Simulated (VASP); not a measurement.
# Cu3Pd5 in VASP: single point with LDA

Aim: the single point of Cu3Pd5 with LDA.

Everything below comes from runs of VASP 6.6.1. Logs are shortened: lines on timing, memory, paths and dates and some standing lists are left out, and cuts for length are marked.

### 1 The cell of the first run

The cell holds a slab with vacuum, 8 atoms: a = 2.714 Å, b = 2.714 Å, c = 26.735 Å, α = 90.00°, β = 90.00°, γ = 90.00°.

### 2 Single point, LDA

File INCAR:

```
SYSTEM = Cu3Pd5
ALGO = Normal ; DIPOL = 0.5 0.5 0.504
EDIFF = 1E-6 ; ENCUT = 520
GGA = CA ; GGA_COMPAT = .False.
IDIPOL = 3 ; ISIF = 2
ISMEAR = 0 ; LASPH = .True.
LCHARG = .False. ; LDIPOL = .True.
LREAL = .False. ; LWAVE = .False.
NBANDS = 52 ; NELM = 120
NELMDL = -8 ; PREC = Accurate
SIGMA = 0.1
```

File KPOINTS:

```
k-points
0
Gamma
  14 14 1
  0 0 0
```

File POSCAR:

```
Cu3Pd5
1.0
    2.7135222700      0.0000000000      0.0000000000
    0.0000000000      2.7135222700      0.0000000000
    0.0000000000      0.0000000000     26.7350000000
Pd Cu
5 3
Direct
    0.0000000000      0.0000000000      0.2618290600
    0.5000000000      0.5000000000      0.3335982800
    0.0000000000      0.0000000000      0.4050917024
    0.5000000000      0.5000000000      0.4770390069
    0.0000000000      0.0000000000      0.5500206456
    0.5000000000      0.5000000000      0.6129471651
    0.0000000000      0.0000000000      0.6691718799
    0.5000000000      0.5000000000      0.7230706016
```

Potentials or basis: VASP PAW LDA potentials, release 64 (Pd, Cu).

Launch:

```console
$ cat potpaw_LDA.64/Pd/POTCAR potpaw_LDA.64/Cu/POTCAR > POTCAR
$ mpirun -np 1 vasp_std > vasp.out
```

OUTCAR:

```text
SYSTEM = Cu3Pd5
   EDIFF = 1E-6
   ENCUT = 520
   GGA = CA
   ISIF = 2
   ISMEAR = 0
   LASPH = .True.
   LREAL = .False.
   NELM = 120
   NELMDL = -8
   PREC = Accurate

 ion  position               nearest neighbor table
   1  0.000  0.000  0.262-   2 2.71   2 2.71   2 2.71   2 2.71
   2  0.500  0.500  0.334-   3 2.71   3 2.71   3 2.71   3 2.71   1 2.71   1 2.71   1 2.71   1 2.71

   3  0.000  0.000  0.405-   2 2.71   2 2.71   2 2.71   2 2.71   4 2.72   4 2.72   4 2.72   4 2.72

   4  0.500  0.500  0.477-   3 2.72   3 2.72   3 2.72   3 2.72   5 2.74   5 2.74   5 2.74   5 2.74

   5  0.000  0.000  0.550-   6 2.55   6 2.55   6 2.55   6 2.55   4 2.74   4 2.74   4 2.74   4 2.74

   6  0.500  0.500  0.613-   7 2.44   7 2.44   7 2.44   7 2.44   5 2.55   5 2.55   5 2.55   5 2.55

   7  0.000  0.000  0.669-   8 2.40   8 2.40   8 2.40   8 2.40   6 2.44   6 2.44   6 2.44   6 2.44

   8  0.500  0.500  0.723-   7 2.40   7 2.40   7 2.40   7 2.40

  LATTYP: Found a simple tetragonal cell.
 ALAT       =     2.7135222700
 C/A-ratio  =     9.8525080467

  Lattice vectors:

 A1 = (   2.7135222700,   0.0000000000,   0.0000000000)
 A2 = (   0.0000000000,   2.7135222700,   0.0000000000)
 A3 = (   0.0000000000,   0.0000000000,  26.7350000000)

Analysis of symmetry for initial positions (statically):
=====================================================================
 Subroutine PRICEL returns:
 Original cell was already a primitive cell.

 Routine SETGRP: Setting up the symmetry group for a
 simple tetragonal supercell.

 Subroutine GETGRP returns: Found  8 space group operations
 (whereof  8 operations were pure point group operations)
 out of a pool of 16 trial point group operations.

The static configuration has the point symmetry C_4v.

Analysis of symmetry for dynamics (positions and initial velocities):
=====================================================================
 Subroutine PRICEL returns:
 Original cell was already a primitive cell.

 Routine SETGRP: Setting up the symmetry group for a
 simple tetragonal supercell.

 Subroutine GETGRP returns: Found  8 space group operations
 (whereof  8 operations were pure point group operations)
 out of a pool of 16 trial point group operations.

The dynamic configuration has the point symmetry C_4v.

 Subroutine INISYM returns: Found  8 space group operations
 (whereof  8 operations are pure point group operations),
 and found     1 'primitive' translations

----------------------------------------------------------------------------------------
[... 119 lines left out ...]
   EFERMI =   0.00;   METHOD = LEGACY
   ISMEAR =     0;   SIGMA  =   0.10  broadening in eV -4-tet -1-fermi 0-gaus
   EFERMI_NEDOS =   21; number of points for ismear=-14 and -15
   IALGO  =     38    algorithm
   IMIX   =      4    mixing-type and parameters
     AMIX     =   0.40;   BMIX     =  1.00
     AMIX_MAG =   1.60;   BMIX_MAG =  1.00
  volume/ion in A,a.u.               =      24.61       166.06
  Fermi-wavevector in a.u.,A,eV,Ry     =   1.227586  2.319801 20.503531  1.506967
  Thomas-Fermi vector in A             =   2.362544
   LORBIT       =      0    0 simple, 1 ext, 2 COOP (PROOUT), +10 PAW based schemes
   GGA     = CA    functional components
   LHFCALC =     F    Hartree Fock is set to
   AEXX    =    0.0000 exact exchange contribution
   IVDW    =     0    specifies the selected vdW correction
   LEPSILON=     F    determine dielectric tensor
   LRPA    =     F    only Hartree local field effects (RPA)
 non-spin polarized calculation
 Gauss-broadening in eV      SIGMA  =   0.10
  energy-cutoff  :      520.00
  volume of cell :      196.86
 maximum number of plane-waves:      5341
   NGX = 11   NGY = 11   NGZ = 99

 dipolmoment           0.000000      0.000000      0.002874 electrons x Angstroem

 number of electron      82.9999951 magnetization

 dipolmoment           0.000000      0.000000     -0.031690 electrons x Angstroem

 Free energy of the ion-electron system (eV)
  ---------------------------------------------------
  ext. energy  EPLUGINS =         0.00000000
  ---------------------------------------------------
  free energy    TOTEN  =       -44.82051599 eV

  energy without entropy =      -44.76514186  energy(sigma->0) =      -44.79282893

 E-fermi :   2.6620     XC(G=0):  -7.9423

 val. band max:        2.6459815798   @ k =   0.5000   0.2857   0.0000
 cond. band min:       2.6635482280   @ k =   0.0000   0.0000   0.0000
 fundamental gap:      0.0175666482
 Fermi energy:         2.6619990384

 k-point     1 :       0.0000    0.0000    0.0000
  band No.  band energies     occupation
      1      -6.1026      2.00000
      2      -4.5524      2.00000
      3      -3.8739      2.00000
      4      -2.9601      2.00000
      5      -2.9308      2.00000
      6      -2.6834      2.00000
[... 1309 lines left out ...]
     51       9.8600      0.00000
     52      10.9144      0.00000

 [... further k-points ...]

------------------------ aborting loop because EDIFF is reached ----------------------------------------

 vacuum level on the upper side and lower side of the slab       (xc-potential included)        -0.390         0.373

  FORCE on cell =-STRESS in cart. coord.  units (eV):
  Direction    XX          YY          ZZ          XY          YZ          ZX
  --------------------------------------------------------------------------------------
  -------------------------------------------------------------------------------------
  Total       -2.8177534     -2.8177534     -0.1841151      0.0000000      0.0000000      0.0000000
  in kB      -22.9333022    -22.9333022     -1.4984871      0.0000000      0.0000000      0.0000000
  external PRESSURE =     -15.7883639 kB  Pullay stress =       0.0000000 kB

 VOLUME and BASIS-vectors are now :
 -----------------------------------------------------------------------------
  energy-cutoff  :      520.00
  volume of cell :      196.86
      direct lattice vectors                 reciprocal lattice vectors
     2.713522270  0.000000000  0.000000000     0.368524707  0.000000000  0.000000000
     0.000000000  2.713522270  0.000000000     0.000000000  0.368524707  0.000000000
     0.000000000  0.000000000 26.735000000     0.000000000  0.000000000  0.037404152

 POSITION                                       TOTAL-FORCE (eV/Angst)
 -----------------------------------------------------------------------------------
      0.00000      0.00000      7.00000        -0.000000      0.000000      0.199684
      1.35676      1.35676      8.91875         0.000000      0.000000     -0.210292
      0.00000      0.00000     10.83013        -0.000000      0.000000     -0.002707
      1.35676      1.35676     12.75364        -0.000000     -0.000000     -0.009148
      0.00000      0.00000     14.70480         0.000000      0.000000     -0.004490
      1.35676      1.35676     16.38714        -0.000000      0.000000     -0.005744
      0.00000      0.00000     17.89031         0.000000      0.000000     -0.016851
      1.35676      1.35676     19.33129        -0.000000      0.000000      0.049547
 -----------------------------------------------------------------------------------
    total drift:                               -0.000000     -0.000000     -0.000369

  FREE ENERGIE OF THE ION-ELECTRON SYSTEM (eV)
  ---------------------------------------------------
  free  energy   TOTEN  =       -44.8205159898 eV

  energy  without entropy=      -44.7651418621  energy(sigma->0) =      -44.79282893

 vacuum level on the upper side and lower side of the slab         7.415         8.190
```

OSZICAR:

```text
N       E                     dE             d eps       ncg     rms          rms(c)
DAV:   1     0.865407912213E+03    0.86541E+03   -0.36458E+04  3744   0.185E+03
DAV:   2     0.679514457815E+02   -0.79746E+03   -0.72546E+03  4116   0.450E+02
DAV:   3    -0.442337977683E+02   -0.11219E+03   -0.99802E+02  4280   0.192E+02
DAV:   4    -0.509588866065E+02   -0.67251E+01   -0.65258E+01  5180   0.522E+01
[... 34 lines left out ...]
DAV:  39    -0.448205393010E+02    0.23880E-04   -0.26065E-05  5568   0.124E-01    0.416E-02
DAV:  40    -0.448205270737E+02    0.12227E-04   -0.15968E-05  4072   0.804E-02    0.248E-02
DAV:  41    -0.448205235189E+02    0.35548E-05   -0.89932E-06  4108   0.265E-02    0.151E-02
DAV:  42    -0.448205167040E+02    0.68150E-05   -0.11398E-05  2868   0.590E-02    0.341E-03
DAV:  43    -0.448205159898E+02    0.71413E-06   -0.51106E-06  3192   0.116E-02
   1 F= -.44820516E+02 E0= -.44792829E+02  d E =-.553741E-01
```

Wall time 11 min (1 thread of Oxide Virtual Turin-like, shared host); peak memory 0.38 GiB.

What came out:

| Property | Result |
| --- | --- |
| Free energy | -44.8205 eV |
| Largest force | 0.210 eV/Å |
| Band gap on the k mesh | zero (an odd number of electrons rules out a gap without spin polarisation) |

Forces on the atoms (eV/Å):
```
Pd   0.000  0.000  0.200
Pd   0.000  0.000 -0.210
Pd   0.000  0.000 -0.003
Pd   0.000  0.000 -0.009
Pd   0.000  0.000 -0.004
Cu   0.000  0.000 -0.006
Cu   0.000  0.000 -0.017
Cu   0.000  0.000  0.050
```
